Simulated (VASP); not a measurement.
# Re (I4/mmm) in VASP: notebook

Runs on Re. Level: PBEsol. Tasks: single point.

Everything below comes from runs of VASP 6.6.1. Logs are shortened: lines on timing, memory, paths and dates and some standing lists are left out, and cuts for length are marked.

## 1. The cell of the first run

It takes space group I4/mmm (No. 139, tetragonal). Conventional cell: a = 2.751 Å, b = 2.751 Å, c = 4.009 Å, α = 90.00°, β = 90.00°, γ = 90.00°. Re (site symmetry 4/mmm) has 12 Re at 2.75 to 2.79 Å within 3.6 Å.

## 2. Single point, PBEsol (strain -0.015 along x and y, +0.015 along z)

INCAR reads:

```
PREC = Accurate ; ENCUT = 520
EDIFF = 1E-6 ; ISMEAR = 0
SIGMA = 0.15 ; LREAL = F
LASPH = T ; NELM = 100
ALGO = Normal ; ISIF = 2
LWAVE = F ; LCHARG = T
GGA = PS ; LELF = T
LVHAR = T ; NBANDS = 10
```

KPOINTS reads:

```
regular mesh
0
Gamma
  20 20 20
```

POSCAR reads:

```
Re
1.0
    0.0000000000      1.9453750000      2.0046250000
    1.9453750000      0.0000000000      2.0046250000
    1.9453750000      1.9453750000      0.0000000000
Re
1
Direct
    0.0000000000      0.0000000000      0.0000000000
```

Potentials or basis: VASP PAW PBE potentials, release 64 (Re).

On the command line:

```
$ cat potpaw_PBE.64/Re/POTCAR > POTCAR
$ mpirun -np 1 vasp_std > vasp.out
```

OUTCAR:

```text
PREC = Accurate
   ENCUT = 520
   EDIFF = 1E-6
   ISMEAR = 0
   LREAL = F
   LASPH = T
   NELM = 100
   ISIF = 2
   GGA = PS

 ion  position               nearest neighbor table
   1  0.000  0.000  0.000-

  LATTYP: Found a body centered tetragonal cell.
 ALAT       =     2.7511757089
 C/A-ratio  =     1.4572860567

  Lattice vectors:

 A1 = (  -1.9453750000,   0.0000000000,   2.0046250000)
 A2 = (   1.9453750000,   0.0000000000,   2.0046250000)
 A3 = (   0.0000000000,   1.9453750000,  -2.0046250000)

Analysis of symmetry for initial positions (statically):
=====================================================================
 Subroutine PRICEL returns:
 Original cell was already a primitive cell.

 Routine SETGRP: Setting up the symmetry group for a
 body centered tetragonal supercell.

 Subroutine GETGRP returns: Found 16 space group operations
 (whereof 16 operations were pure point group operations)
 out of a pool of 16 trial point group operations.

The static configuration has the point symmetry D_4h.

Analysis of symmetry for dynamics (positions and initial velocities):
=====================================================================
 Subroutine PRICEL returns:
 Original cell was already a primitive cell.

 Routine SETGRP: Setting up the symmetry group for a
 body centered tetragonal supercell.

 Subroutine GETGRP returns: Found 16 space group operations
 (whereof 16 operations were pure point group operations)
 out of a pool of 16 trial point group operations.

The dynamic configuration has the point symmetry D_4h.

 Subroutine INISYM returns: Found 16 space group operations
 (whereof 16 operations are pure point group operations),
 and found     1 'primitive' translations

----------------------------------------------------------------------------------------

                                     Primitive cell

  volume of cell :      15.1729

  direct lattice vectors                    reciprocal lattice vectors
     0.000000000  1.945375000  2.004625000    -0.257019855  0.257019855  0.249423209
     1.945375000  0.000000000  2.004625000     0.257019855 -0.257019855  0.249423209
     1.945375000  1.945375000  0.000000000     0.257019855  0.257019855 -0.249423209

  length of vectors
     2.793385989  2.793385989  2.751175709     0.440829160  0.440829160  0.440829160

  position of ions in fractional coordinates (direct lattice)
     0.000000000  0.000000000  0.000000000

  ion indices of the primitive-cell ions
[... 79 lines left out ...]
   NFREE  =      0    steps in history (QN), initial steepest desc. (CG)
   ISIF   =      2    stress and relaxation
   ISYM   =      2    0-nonsym 1-usesym 2-fastsym
   POTIM  = 0.5000    time-step for ionic-motion
   TEBEG  =    0.0;   TEEND  =   0.0 temperature during run
   PSTRESS=    0.0 pullay stress
   NELECT =       7.0000    total number of electrons
   NUPDOWN=      -1.0000    fix difference up-down
   EMIN   =  10.00;   EMAX   =-10.00  energy-range for DOS
   EFERMI =   0.00;   METHOD = LEGACY
   ISMEAR =     0;   SIGMA  =   0.15  broadening in eV -4-tet -1-fermi 0-gaus
   EFERMI_NEDOS =   21; number of points for ismear=-14 and -15
   IALGO  =     38    algorithm
   IMIX   =      4    mixing-type and parameters
     AMIX     =   0.40;   BMIX     =  1.00
     AMIX_MAG =   1.60;   BMIX_MAG =  1.00
  volume/ion in A,a.u.               =      15.17       102.39
  Fermi-wavevector in a.u.,A,eV,Ry     =   1.264982  2.390469 21.771753  1.600179
  Thomas-Fermi vector in A             =   2.398259
   LORBIT       =      0    0 simple, 1 ext, 2 COOP (PROOUT), +10 PAW based schemes
   GGA     = PS    functional components
   LHFCALC =     F    Hartree Fock is set to
   AEXX    =    0.0000 exact exchange contribution
   IVDW    =     0    specifies the selected vdW correction
   LEPSILON=     F    determine dielectric tensor
   LRPA    =     F    only Hartree local field effects (RPA)
 non-spin polarized calculation
 Gauss-broadening in eV      SIGMA  =   0.15
  energy-cutoff  :      520.00
  volume of cell :       15.17
 maximum number of plane-waves:       424
 NGX is ok and might be reduce to    24

 number of electron       7.0000000 magnetization

 Free energy of the ion-electron system (eV)
  ---------------------------------------------------
  ext. energy  EPLUGINS =         0.00000000
  ---------------------------------------------------
  free energy    TOTEN  =       -13.27379943 eV

  energy without entropy =      -13.26389232  energy(sigma->0) =      -13.26884587

 E-fermi :   7.6189     XC(G=0): -13.6526

 val. band max:        7.6158963714   @ k =   0.5000   0.4000   0.0500
 cond. band min:       7.6264074211   @ k =  -0.1500   0.0500   0.1500
 fundamental gap:      0.0105110498
 Fermi energy:         7.6189464093

 k-point     1 :       0.0000    0.0000    0.0000
  band No.  band energies     occupation
      1      -2.3392      2.00000
      2       5.4918      2.00000
      3       5.9199      2.00000
      4       5.9199      2.00000
      5       8.5079      0.00000
      6       9.1009      0.00000
      7      21.5452      0.00000
      8      26.3375      0.00000
      9      27.3216      0.00000
     10      27.3216      0.00000
[... 287 lines left out ...]
 k-point    24 :      -0.3500    0.0500    0.0000
  band No.  band energies     occupation
      1       0.9390      2.00000
      2       5.5504      2.00000
      3       5.9572      2.00000
      4       6.1020      2.00000
      5       9.9218      0.00000
      6      10.8800      0.00000
      7      19.0898      0.00000
      8      22.7282      0.00000
      9      28.3936      0.00000
     10      30.2591      0.00000

 [... further k-points ...]

------------------------ aborting loop because EDIFF is reached ----------------------------------------

  FORCE on cell =-STRESS in cart. coord.  units (eV):
  Direction    XX          YY          ZZ          XY          YZ          ZX
  --------------------------------------------------------------------------------------
  -------------------------------------------------------------------------------------
  Total       -1.0451197     -1.0451197     -1.8621204      0.0000000      0.0000000      0.0000000
  in kB     -110.3587581   -110.3587581   -196.6294354      0.0000000      0.0000000      0.0000000
  external PRESSURE =    -139.1156505 kB  Pullay stress =       0.0000000 kB

 VOLUME and BASIS-vectors are now :
 -----------------------------------------------------------------------------
  energy-cutoff  :      520.00
  volume of cell :       15.17
      direct lattice vectors                 reciprocal lattice vectors
     0.000000000  1.945375000  2.004625000    -0.257019855  0.257019855  0.249423209
     1.945375000  0.000000000  2.004625000     0.257019855 -0.257019855  0.249423209
     1.945375000  1.945375000  0.000000000     0.257019855  0.257019855 -0.249423209

 POSITION                                       TOTAL-FORCE (eV/Angst)
 -----------------------------------------------------------------------------------
      0.00000      0.00000      0.00000         0.000000      0.000000      0.000000
 -----------------------------------------------------------------------------------
    total drift:                               -0.000000     -0.000000     -0.000000

  FREE ENERGIE OF THE ION-ELECTRON SYSTEM (eV)
  ---------------------------------------------------
  free  energy   TOTEN  =       -13.2737994288 eV

  energy  without entropy=      -13.2638923180  energy(sigma->0) =      -13.26884587
```

OSZICAR:

```text
N       E                     dE             d eps       ncg     rms          rms(c)
DAV:   1     0.433040080346E+01    0.43304E+01   -0.34340E+03 20204   0.769E+02
DAV:   2    -0.136898362859E+02   -0.18020E+02   -0.16699E+02 19808   0.161E+02
DAV:   3    -0.140634478347E+02   -0.37361E+00   -0.36260E+00 21084   0.383E+01
DAV:   4    -0.140655142937E+02   -0.20665E-02   -0.20653E-02 20758   0.131E+00
DAV:   5    -0.140655185229E+02   -0.42293E-05   -0.42291E-05 18694   0.295E-02    0.296E+01
DAV:   6    -0.134723668393E+02    0.59315E+00   -0.53210E-01 20244   0.189E+01    0.116E+01
DAV:   7    -0.132807463484E+02    0.19162E+00   -0.36901E-01 20396   0.150E+01    0.790E-01
DAV:   8    -0.132742053962E+02    0.65410E-02   -0.35967E-03 19344   0.507E-01    0.163E-01
DAV:   9    -0.132737948378E+02    0.41056E-03   -0.28665E-04 18580   0.131E-01    0.246E-02
DAV:  10    -0.132737993205E+02   -0.44827E-05   -0.16405E-05 16856   0.364E-02    0.366E-03
DAV:  11    -0.132737994288E+02   -0.10826E-06   -0.18512E-07 11472   0.869E-03
   1 F= -.13273799E+02 E0= -.13268846E+02  d E =-.990711E-02
```

Wall time 1.7 min (1 thread of Oxide Virtual Turin-like, shared host); peak memory 0.19 GiB.

Results:

- Free energy: -13.2738 eV
- Pressure: -13.9 GPa
- Band gap on the k mesh: zero (an odd number of electrons rules out a gap without spin polarisation)

Stress tensor (GPa, compression positive):
```
-11.04   0.00   0.00
  0.00 -11.04   0.00
  0.00   0.00 -19.66
```

Levels at points of the mesh, in eV from the Fermi level:
```tsv
k point	band 1	band 2	band 3	band 4	band 5	band 6	band 7	band 8	band 9
(0.00, 0.00, 0.00)	-9.96	-2.13	-1.70	-1.70	0.89	1.48	13.93	18.72	19.70
(0.50, 0.00, 0.00)	-6.69	-2.27	-1.82	0.16	3.52	3.76	9.51	13.38	19.57
(0.50, 0.50, 0.00)	-6.61	-5.70	2.26	3.62	4.33	4.33	11.94	12.36	12.36
(0.50, 0.00, 0.50)	-6.58	-5.74	2.87	3.55	4.13	4.59	11.65	12.06	12.70
```

Caveat: the cell differs from its parent crystal (strain -0.015 along x and y, +0.015 along z); the stress differs along the axes, from -20 to -11 GPa; the PAW data sets were made with another functional, which shifts forces and pressure a little; spin-orbit coupling is left out, which moves the levels of the heavy elements.

## 3. Single point, PBEsol (strain +0.000 along x and y, +0.015 along z)

INCAR reads:

```
  PREC = Accurate
  ENCUT = 520
  EDIFF = 1E-7
  ISMEAR = 0
  SIGMA = 0.15
  LREAL = F
  LASPH = T
  NELM = 60
  ALGO = Normal
  ISIF = 2
  LWAVE = F
  LCHARG = F
  GGA = PS
  NBANDS = 10
```

KPOINTS is that of step 2.

POSCAR reads:

```
Re
1.0
    0.0000000000      1.9750000000      2.0046250000
    1.9750000000      0.0000000000      2.0046250000
    1.9750000000      1.9750000000      0.0000000000
Re
1
Direct
    0.0000000000      0.0000000000      0.0000000000
```

Potentials or basis: VASP PAW PBE potentials, release 64 (Re).

On the command line:

```
$ cat potpaw_PBE.64/Re/POTCAR > POTCAR
$ mpirun -np 1 vasp_std > vasp.out
```

Wall time 1.8 min (1 thread of Oxide Virtual Turin-like, shared host); peak memory 0.2 GiB.

The run converged. Its results:

* Free energy: -13.2255 eV
* Pressure: -23.4 GPa
* Band gap on the k mesh: zero (an odd number of electrons rules out a gap without spin polarisation)

Stress tensor (GPa, compression positive):
```
-22.08   0.00   0.00
  0.00 -22.08   0.00
  0.00   0.00 -26.02
```

Levels at points of the mesh, in eV from the Fermi level:
| k point | band 1 | band 2 | band 3 | band 4 | band 5 | band 6 | band 7 | band 8 |
| --- | --- | --- | --- | --- | --- | --- | --- | --- |
| (0.00, 0.00, 0.00) | -9.74 | -1.90 | -1.70 | -1.70 | 1.00 | 1.28 | 13.89 | 18.86 |
| (0.50, 0.00, 0.00) | -6.46 | -2.06 | -1.85 | 0.12 | 3.41 | 3.53 | 9.08 | 13.36 |
| (0.50, 0.50, 0.00) | -6.34 | -5.48 | 2.35 | 3.43 | 4.14 | 4.14 | 11.67 | 11.95 |
| (0.50, 0.00, 0.50) | -6.32 | -5.50 | 2.65 | 3.40 | 4.05 | 4.26 | 11.61 | 11.79 |

Caveat: the cell differs from its parent crystal (strain +0.000 along x and y, +0.015 along z); the cell stands under tension; the PAW data sets were made with another functional, which shifts forces and pressure a little; spin-orbit coupling is left out, which moves the levels of the heavy elements.
